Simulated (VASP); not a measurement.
# MgO in VASP: further runs

Runs on MgO. Level: LDA. Tasks: single point.

All numbers are computed with VASP 6.6.1; they aren't measurements. Logs are shortened: lines on timing, memory, paths and dates and some standing lists are left out, and cuts for length are marked.

## Step 1: The cell of the first run

The cell holds a slab with vacuum, 2 atoms: a = 3.208 Å, b = 3.208 Å, c = 28.000 Å, α = 90.00°, β = 90.00°, γ = 120.00°.

## Step 2: Single point, LDA

Input file INCAR:

```
SYSTEM = MgO
PREC     = Accurate       ! precision mode
ENCUT    = 520            ! plane-wave cutoff, eV
EDIFF    = 1E-6           ! SCF threshold, eV
ISMEAR   = 0              ! smearing method
SIGMA    = 0.02           ! smearing width, eV
LREAL    = .FALSE.        ! projectors in reciprocal space
LASPH    = .TRUE.         ! aspherical terms in the spheres
NELM     = 120            ! most SCF steps
ALGO     = Normal         ! electronic algorithm
ISIF     = 2              ! what is computed and relaxed
LWAVE    = .FALSE.        ! write WAVECAR
LCHARG   = .FALSE.        ! write CHGCAR
LDIPOL   = .TRUE.       
IDIPOL   = 3            
DIPOL    = 0.5 0.5 0.500
NBANDS   = 11             ! bands
GGA_COMPAT= .FALSE.      
NELMDL   = -8
```

Input file KPOINTS:

```
regular mesh
0
G
  9 9 1
  0 0 0
```

Input file POSCAR:

```
MgO
1.0
    3.2080000000      0.0000000000      0.0000000000
   -1.6040000000      2.7782094953      0.0000000000
    0.0000000000      0.0000000000     28.0000000000
Mg O
1 1
Direct
    0.3333333333      0.6666666667      0.5076607143
    0.6666666667      0.3333333333      0.4923392857
```

Potentials or basis: VASP PAW LDA potentials, release 64 (Mg, O).

Run with:

```sh
$ cat potpaw_LDA.64/Mg/POTCAR potpaw_LDA.64/O/POTCAR > POTCAR
$ mpirun -np 1 vasp_std > vasp.out
```

OUTCAR:

```text
SYSTEM = MgO
   PREC = Accurate
   ENCUT = 520
   EDIFF = 1E-6
   ISMEAR = 0
   LREAL = .FALSE.
   LASPH = .TRUE.
   NELM = 120
   ISIF = 2
   NELMDL = -8

 ion  position               nearest neighbor table
   1  0.333  0.667  0.508-   2 1.90   2 1.90   2 1.90
   2  0.667  0.333  0.492-   1 1.90   1 1.90   1 1.90

  LATTYP: Found a hexagonal cell.
 ALAT       =     3.2080000000
 C/A-ratio  =     8.7281795511

  Lattice vectors:

 A1 = (   3.2080000000,   0.0000000000,   0.0000000000)
 A2 = (  -1.6040000000,   2.7782094953,   0.0000000000)
 A3 = (   0.0000000000,   0.0000000000,  28.0000000000)

Analysis of symmetry for initial positions (statically):
=====================================================================
 Subroutine PRICEL returns:
 Original cell was already a primitive cell.

 Routine SETGRP: Setting up the symmetry group for a
 hexagonal supercell.

 Subroutine GETGRP returns: Found  6 space group operations
 (whereof  6 operations were pure point group operations)
 out of a pool of 24 trial point group operations.

The static configuration has the point symmetry C_3v.

Analysis of symmetry for dynamics (positions and initial velocities):
=====================================================================
 Subroutine PRICEL returns:
 Original cell was already a primitive cell.

 Routine SETGRP: Setting up the symmetry group for a
 hexagonal supercell.

 Subroutine GETGRP returns: Found  6 space group operations
 (whereof  6 operations were pure point group operations)
 out of a pool of 24 trial point group operations.

The dynamic configuration has the point symmetry C_3v.

 Subroutine INISYM returns: Found  6 space group operations
 (whereof  6 operations are pure point group operations),
 and found     1 'primitive' translations

----------------------------------------------------------------------------------------

                                     Primitive cell

  volume of cell :     249.5499

  direct lattice vectors                    reciprocal lattice vectors
     3.208000000  0.000000000  0.000000000     0.311720698  0.179972029  0.000000000
    -1.604000000  2.778209495  0.000000000     0.000000000  0.359944058  0.000000000
     0.000000000  0.000000000 28.000000000     0.000000000  0.000000000  0.035714286

  length of vectors
     3.208000000  3.208000000 28.000000000     0.359944058  0.359944058  0.035714286

  position of ions in fractional coordinates (direct lattice)
     0.333333333  0.666666667  0.507660714
     0.666666667  0.333333333  0.492339286

  ion indices of the primitive-cell ions
   primitive index   ion index
                 1           1
                 2           2

----------------------------------------------------------------------------------------

 KPOINTS: regular mesh

Automatic generation of k-mesh.
 Grid dimensions read from file:
 generate k-points for:    9    9    1

 Generating k-lattice:

  Cartesian coordinates                     Fractional coordinates (reciprocal lattice)
     0.034635633  0.019996892  0.000000000     0.111111111  0.000000000  0.000000000
     0.000000000  0.039993784  0.000000000     0.000000000  0.111111111  0.000000000
     0.000000000  0.000000000  0.035714286     0.000000000  0.000000000  1.000000000

  Length of vectors
     0.039993784  0.039993784  0.035714286

  Shift w.r.t. Gamma in fractional coordinates (k-lattice)
     0.000000000  0.000000000  0.000000000

 Subroutine IBZKPT returns following result:
 ===========================================

 Found     12 irreducible k-points:

 Following reciprocal coordinates:
            Coordinates               Weight
  0.000000  0.000000  0.000000      1.000000
  0.111111  0.000000  0.000000      6.000000
  0.222222  0.000000  0.000000      6.000000
  0.333333  0.000000  0.000000      6.000000
  0.444444  0.000000  0.000000      6.000000
  0.111111  0.111111  0.000000      6.000000
  0.222222  0.111111  0.000000     12.000000
  0.333333  0.111111  0.000000     12.000000
  0.444444  0.111111  0.000000      6.000000
  0.222222  0.222222  0.000000      6.000000
  0.333333  0.222222  0.000000     12.000000
  0.333333  0.333333  0.000000      2.000000
   k-points           NKPTS =     12   k-points in BZ     NKDIM =     12   number of bands    NBANDS=     11
   number of dos      NEDOS =    301   number of ions     NIONS =      2
   total plane-waves  NPLWV = 120960
   dimension x,y,z NGX =    24 NGY =   24 NGZ =  210
   dimension x,y,z NGXF=    48 NGYF=   48 NGZF=  420
   ions per type =               1   1
   NGX,Y,Z   is equivalent  to a cutoff of  12.44, 12.44, 12.47 a.u.
   NGXF,Y,Z  is equivalent  to a cutoff of  24.87, 24.87, 24.94 a.u.
 SYSTEM =  MgO
   PREC   = accura    normal or accurate (medium, high low for compatibility)
   ISTART =      0    job   : 0-new  1-cont  2-samecut
   ICHARG =      2    charge: 1-file 2-atom 10-const
   ISPIN  =      1    spin polarized calculation?
   LNONCOLLINEAR =      F non collinear calculations
   LSORBIT =      F    spin-orbit coupling
   LASPH  =      T    aspherical Exc in radial PAW
   ENCUT  =  520.0 eV  38.22 Ry    6.18 a.u.   5.96  5.96 52.06*2*pi/ulx,y,z
   NELM   =    120;   NELMIN=  2; NELMDL= -8     # of ELM steps
   EDIFF  = 0.1E-05   stopping-criterion for ELM
   LREAL  =      F    real-space projection
   EDIFFG = 0.1E-04   stopping-criterion for IOM
   NSW    =      0    number of steps for IOM
   IBRION =     -1    ionic relax: 0-MD 1-quasi-New 2-CG
   NFREE  =      0    steps in history (QN), initial steepest desc. (CG)
   ISIF   =      2    stress and relaxation
   ISYM   =      2    0-nonsym 1-usesym 2-fastsym
   POTIM  = 0.5000    time-step for ionic-motion
   TEBEG  =    0.0;   TEEND  =   0.0 temperature during run
   PSTRESS=    0.0 pullay stress
   NELECT =       8.0000    total number of electrons
   NUPDOWN=      -1.0000    fix difference up-down
   EMIN   =  10.00;   EMAX   =-10.00  energy-range for DOS
   EFERMI =   0.00;   METHOD = LEGACY
   ISMEAR =     0;   SIGMA  =   0.02  broadening in eV -4-tet -1-fermi 0-gaus
   EFERMI_NEDOS =   21; number of points for ismear=-14 and -15
   IALGO  =     38    algorithm
   IMIX   =      4    mixing-type and parameters
     AMIX     =   0.40;   BMIX     =  1.00
     AMIX_MAG =   1.60;   BMIX_MAG =  1.00
  volume/ion in A,a.u.               =     124.77       842.02
  Fermi-wavevector in a.u.,A,eV,Ry     =   0.520059  0.982768  3.679846  0.270461
  Thomas-Fermi vector in A             =   1.537730
   LORBIT       =      0    0 simple, 1 ext, 2 COOP (PROOUT), +10 PAW based schemes
   GGA     = CA    functional components
   LHFCALC =     F    Hartree Fock is set to
   AEXX    =    0.0000 exact exchange contribution
   IVDW    =     0    specifies the selected vdW correction
   LEPSILON=     F    determine dielectric tensor
   LRPA    =     F    only Hartree local field effects (RPA)
 non-spin polarized calculation
 Gauss-broadening in eV      SIGMA  =   0.02
  energy-cutoff  :      520.00
  volume of cell :      249.55
 maximum number of plane-waves:      6780
 NGX is ok and might be reduce to    24
   NGX = 11   NGY = 11   NGZ =105

 number of electron       8.0000001 magnetization

 dipolmoment           0.000000      0.000000     -0.191752 electrons x Angstroem

 Free energy of the ion-electron system (eV)
  ---------------------------------------------------
  ext. energy  EPLUGINS =         0.00000000
  ---------------------------------------------------
  free energy    TOTEN  =       -11.58039971 eV

  energy without entropy =      -11.58039971  energy(sigma->0) =      -11.58039971

 E-fermi :  -5.3714     XC(G=0):  -1.4801

 val. band max:       -5.5262020304   @ k =   0.3333   0.3333   0.0000
 cond. band min:      -3.2879541960   @ k =   0.0000   0.0000   0.0000
 fundamental gap:      2.2382478344
 Fermi energy:        -5.3713507872

 k-point     1 :       0.0000    0.0000    0.0000
  band No.  band energies     occupation
      1     -20.5412      2.00000
      2      -6.8406      2.00000
      3      -5.5454      2.00000
      4      -5.5454      2.00000
      5      -3.2880      0.00000
      6      -1.2253      0.00000
      7      -0.7024      0.00000
      8       0.2246      0.00000
      9       1.2649      0.00000
     10       2.0962      0.00000
     11       2.6642      0.00000

 k-point     2 :       0.1111    0.0000    0.0000
  band No.  band energies     occupation
      1     -20.4867      2.00000
      2      -6.7441      2.00000
      3      -5.8808      2.00000
      4      -5.5806      2.00000
      5      -3.0295      0.00000
      6      -0.9758      0.00000
      7      -0.4454      0.00000
      8       0.4958      0.00000
      9       1.5344      0.00000
     10       2.2963      0.00000
     11       2.9135      0.00000

 k-point     3 :       0.2222    0.0000    0.0000
  band No.  band energies     occupation
      1     -20.3452      2.00000
      2      -6.7680      2.00000
      3      -6.2656      2.00000
      4      -5.6674      2.00000
      5      -2.3969      0.00000
      6      -0.2486      0.00000
      7       0.2917      0.00000
      8       1.2592      0.00000
      9       2.2884      0.00000
     10       2.8769      0.00000
     11       3.6467      0.00000
[... 99 lines left out ...]
 k-point    11 :       0.3333    0.2222    0.0000
  band No.  band energies     occupation
      1     -20.0186      2.00000
      2      -7.4165      2.00000
      3      -6.4747      2.00000
      4      -5.5928      2.00000
      5       0.3271      0.00000
      6       2.1384      0.00000
      7       3.2753      0.00000
      8       3.7539      0.00000
      9       4.2908      0.00000
     10       4.8899      0.00000
     11       5.2598      0.00000

 k-point    12 :       0.3333    0.3333    0.0000
  band No.  band energies     occupation
      1     -19.9893      2.00000
      2      -7.1179      2.00000
      3      -6.9361      2.00000
      4      -5.5262      2.00000
      5       1.4163      0.00000
      6       1.6481      0.00000
      7       3.1631      0.00000
      8       5.0664      0.00000
      9       5.1970      0.00000
     10       5.3171      0.00000
     11       5.7289      0.00000

------------------------ aborting loop because EDIFF is reached ----------------------------------------

 vacuum level on the upper side and lower side of the slab       (xc-potential included)        -1.926         1.898

  FORCE on cell =-STRESS in cart. coord.  units (eV):
  Direction    XX          YY          ZZ          XY          YZ          ZX
  --------------------------------------------------------------------------------------
  -------------------------------------------------------------------------------------
  Total       -0.0118984     -0.0118984     -0.9263116     -0.0000000      0.0000000     -0.0000000
  in kB       -0.0763912     -0.0763912     -5.9471695     -0.0000000      0.0000000     -0.0000000
  external PRESSURE =      -2.0333173 kB  Pullay stress =       0.0000000 kB

 VOLUME and BASIS-vectors are now :
 -----------------------------------------------------------------------------
  energy-cutoff  :      520.00
  volume of cell :      249.55
      direct lattice vectors                 reciprocal lattice vectors
     3.208000000  0.000000000  0.000000000     0.311720698  0.179972029  0.000000000
    -1.604000000  2.778209495  0.000000000     0.000000000  0.359944058  0.000000000
     0.000000000  0.000000000 28.000000000     0.000000000  0.000000000  0.035714286

 POSITION                                       TOTAL-FORCE (eV/Angst)
 -----------------------------------------------------------------------------------
     -0.00000      1.85214     14.21450         0.000000      0.000000     -2.143036
      1.60400      0.92607     13.78550        -0.000000     -0.000000      2.143036
 -----------------------------------------------------------------------------------
    total drift:                               -0.000000      0.000000     -0.000355

  FREE ENERGIE OF THE ION-ELECTRON SYSTEM (eV)
  ---------------------------------------------------
  free  energy   TOTEN  =       -11.5803997115 eV

  energy  without entropy=      -11.5803997115  energy(sigma->0) =      -11.58039971

 vacuum level on the upper side and lower side of the slab        -1.372         2.555
```

Run time: 42 s. Hardware: 1 thread of Intel Xeon Platinum 8559C (Emerald Rapids), shared host; peak memory 0.26 GiB.

Results:

```
Free energy            : -11.5804 eV
Largest force          : 2.143 eV/Å
Band gap on the k mesh : 2.24 eV, indirect (least direct gap 2.26 eV)
```

Forces in eV/Å, atoms in the order of the input:
```
Mg   0.000  0.000 -2.143
O    0.000  0.000  2.143
```

Levels at points of the mesh, in eV from the valence-band top:
```tsv
k point	band 2	band 3	band 4	band 5	band 6	band 7
(0.00, 0.00, 0.00)	-1.31	-0.02	-0.02	2.24	4.30	4.82
```

## Step 3: Single point, LDA

Input file INCAR:

```
  PREC = Accurate
  ENCUT = 520
  EDIFF = 1E-6
  ISMEAR = 0
  SIGMA = 0.02
  LREAL = F
  LASPH = T
  NELM = 120
  ALGO = Normal
  ISIF = 2
  LWAVE = F
  LCHARG = F
  LDIPOL = T
  IDIPOL = 3
  DIPOL = 0.5 0.5 0.500
  NBANDS = 11
  GGA_COMPAT = F
  NELMDL = -8
```

Input file KPOINTS:

```
Automatic mesh
0
Gamma
  9 9 1
```

Input file POSCAR:

```
MgO
1.0
    3.2080000000      0.0000000000      0.0000000000
   -1.6040000000      2.7782094953      0.0000000000
    0.0000000000      0.0000000000     28.0000000000
Mg O
1 1
Direct
    0.3333333333      0.6666666667      0.5127500000
    0.6666666667      0.3333333333      0.4872500000
```

Potentials or basis: VASP PAW LDA potentials, release 64 (Mg, O).

Run with:

```sh
$ cat potpaw_LDA.64/Mg/POTCAR potpaw_LDA.64/O/POTCAR > POTCAR
$ mpirun -np 1 vasp_std > vasp.out
```

Wall time 40 s (1 thread of Intel Xeon Platinum 8559C (Emerald Rapids), shared host); peak memory 0.26 GiB.

The run converged. Its results:

| Quantity | Value |
| --- | --- |
| Free energy | -10.7595 eV |
| Largest force | 3.611 eV/Å |
| Band gap on the k mesh | 1.00 eV, direct |

Forces in eV/Å, atoms in the order of the input:
```
Mg   0.000  0.000 -3.611
O    0.000  0.000  3.611
```

Levels at points of the mesh, in eV from the valence-band top:
| k point | band 2 | band 3 | band 4 | band 5 | band 6 | band 7 |
| --- | --- | --- | --- | --- | --- | --- |
| (0.00, 0.00, 0.00) | -2.10 | 0.00 | 0.00 | 1.00 | 3.31 | 3.85 |

## Step 4: Single point, LDA

Input file INCAR:

```
SYSTEM = MgO
PREC     = Accurate       ! precision mode
ENCUT    = 520            ! plane-wave cutoff, eV
EDIFF    = 1E-6           ! SCF threshold, eV
ISMEAR   = 0              ! smearing method
SIGMA    = 0.02           ! smearing width, eV
LREAL    = .FALSE.        ! projectors in reciprocal space
LASPH    = .TRUE.         ! aspherical terms in the spheres
NELM     = 120            ! most SCF steps
ALGO     = Normal         ! electronic algorithm
ISIF     = 2              ! what is computed and relaxed
LWAVE    = .FALSE.        ! write WAVECAR
LCHARG   = .TRUE.         ! write CHGCAR
LDIPOL   = .TRUE.       
IDIPOL   = 3            
DIPOL    = 0.5 0.5 0.500
LELF     = .TRUE.         ! ELF
LVHAR    = .TRUE.       
LVACPOTAV= .TRUE.       
NBANDS   = 11             ! bands
GGA_COMPAT= .FALSE.      
NELMDL   = -8
```

Input file KPOINTS:

```
Automatic mesh
0
G
  9 9 1
  0 0 0
```

Input file POSCAR:

```
MgO
1.0
    3.2080000000      0.0000000000      0.0000000000
   -1.6040000000      2.7782094953      0.0000000000
    0.0000000000      0.0000000000     28.0000000000
Mg O
1 1
Direct
    0.3333333333      0.6666666667      0.5178571429
    0.6666666667      0.3333333333      0.4821428571
```

Run with:

```sh
$ cat potpaw_LDA.64/Mg/POTCAR potpaw_LDA.64/O/POTCAR > POTCAR
$ mpirun -np 1 vasp_std > vasp.out
```

Wall time 47 s (1 thread of Intel Xeon Platinum 8559C (Emerald Rapids), shared host); peak memory 0.26 GiB.

It converged, with:

- Free energy: -9.5386 eV
- Largest force: 4.795 eV/Å
- Band gap on the k mesh: zero (filled and empty bands touch)

Forces in eV/Å, atoms in the order of the input:
```
Mg   0.000  0.000 -4.795
O    0.000  0.000  4.795
```

Levels at points of the mesh, in eV from the Fermi level:
| k point | band 1 | band 2 | band 3 | band 4 | band 5 | band 6 | band 7 | band 8 |
| --- | --- | --- | --- | --- | --- | --- | --- | --- |
| (0.00, 0.00, 0.00) | -15.40 | -3.05 | -0.01 | -0.01 | -0.01 | 2.55 | 3.21 | 4.17 |
